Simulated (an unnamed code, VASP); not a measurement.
Ti2O: VASP beside the unnamed code

Contents of INCAR:

```
SYSTEM = Ti2O
  PREC = Accurate
  ENCUT = 520
  EDIFF = 1E-7
  ISMEAR = 0
  SIGMA = 0.15
  LREAL = .FALSE.
  LASPH = .TRUE.
  NELM = 60
  ALGO = Normal
  ISIF = 2
  LWAVE = .FALSE.
  LCHARG = .TRUE.
  GGA = PS
  LELF = .TRUE.
  LVHAR = .TRUE.
  NBANDS = 55
```

KPOINTS

```
Automatic mesh
0
G
  18 18 4
  0 0 0
```

File POSCAR:

```
Ti2O
1.0
   -2.9529519808      0.0000000000      0.0000000000
   -1.4764759904     -2.5573314315      0.0000000000
    0.0000000000      0.0000000000     13.8712009733
Ti O
6 3
Direct
    0.6666666667      0.6666666667      0.9407742269
    0.6666666667      0.6666666667      0.2596891980
    0.6666666667      0.6666666667      0.6002317124
    0.3333333333      0.3333333333      0.0807852079
    0.3333333333      0.3333333333      0.4213277224
    0.3333333333      0.3333333333      0.7618702368
    0.0000000000      1.0000000000      0.8513222319
    0.0000000000      1.0000000000      0.1702372030
    0.0000000000      1.0000000000      0.5107797174
```

Input for the unnamed code:

```yaml
crystal:
  lattice:
    - [-2.9529519808, 0.0, 0.0]
    - [-1.4764759904, -2.5573314315, 0.0]
    - [0.0, 0.0, 13.8712009733]
  atoms:
    - { symbol: Ti, position: [0.6666666667, 0.6666666667, 0.9407742269] }
    - { symbol: Ti, position: [0.6666666667, 0.6666666667, 0.259689198] }
    - { symbol: Ti, position: [0.6666666667, 0.6666666667, 0.6002317124] }
    - { symbol: Ti, position: [0.3333333333, 0.3333333333, 0.0807852079] }
    - { symbol: Ti, position: [0.3333333333, 0.3333333333, 0.4213277224] }
    - { symbol: Ti, position: [0.3333333333, 0.3333333333, 0.7618702368] }
    - { symbol: O, position: [0.0, 1.0, 0.8513222319] }
    - { symbol: O, position: [0.0, 1.0, 0.170237203] }
    - { symbol: O, position: [0.0, 1.0, 0.5107797174] }
basis:
  ecutwfc: 420
kpoints:
  mp_grid: { grid: [18, 18, 4] }
hamiltonian:
  xc: pbesol
scf:
  occupations: { method: gaussian, width: 0.15 }
output:
  forces: true
  stress: true
  eigenvalues: true
```

Alike in both runs: task single point; functional PBEsol; k mesh 18 × 18 × 4; occupations gaussian, width 0.15 eV; no spin polarisation.

|  | VASP | unnamed code |
| --- | --- | --- |
| version | VASP 6.6.1 | unnamed code |
| potentials or method | VASP PAW PBE potentials, release 64 (Ti_sv, O) | scalar-relativistic, plane waves, PAW |
| plane-wave cutoff (eV) | 520 | 420 |
| valence electrons in the cell | 90 | 90 |

|  | VASP | unnamed code | unnamed code less VASP |
| --- | --- | --- | --- |
| gap on the k mesh at the Fermi level (eV) | none | none | - |
| pressure (GPa) | 5.2 | 4.9 | -0.30 |
| traceless stress, the component that is largest in VASP (GPa) | 6.67 | 6.71 | +0.037 |
| rms of the force components (eV/Å) | 0.735 | 0.748 | +0.0136 |

VASP's potentials were made for PBE, not for PBEsol. Atom by atom the forces differ by 0.024 eV/Å (rms over components). A gap of «none» marks a metal or a gap that the smearing closes. With one functional, cell and mesh, what is left measures potentials, basis and numerics.

How long it took:

- unnamed code: 23 s of wall time on 2 threads of an Arm Neoverse V1, started by `dft run input.yaml --threads 2 --pin off --max-ram 5120MiB --backend cpu --events-out ev --progress --plain --runs-dir out`.

Each time is that of a single run on a host shared with other jobs, which can slow it. A time includes anything else that the run computed. The unnamed code was a development build.
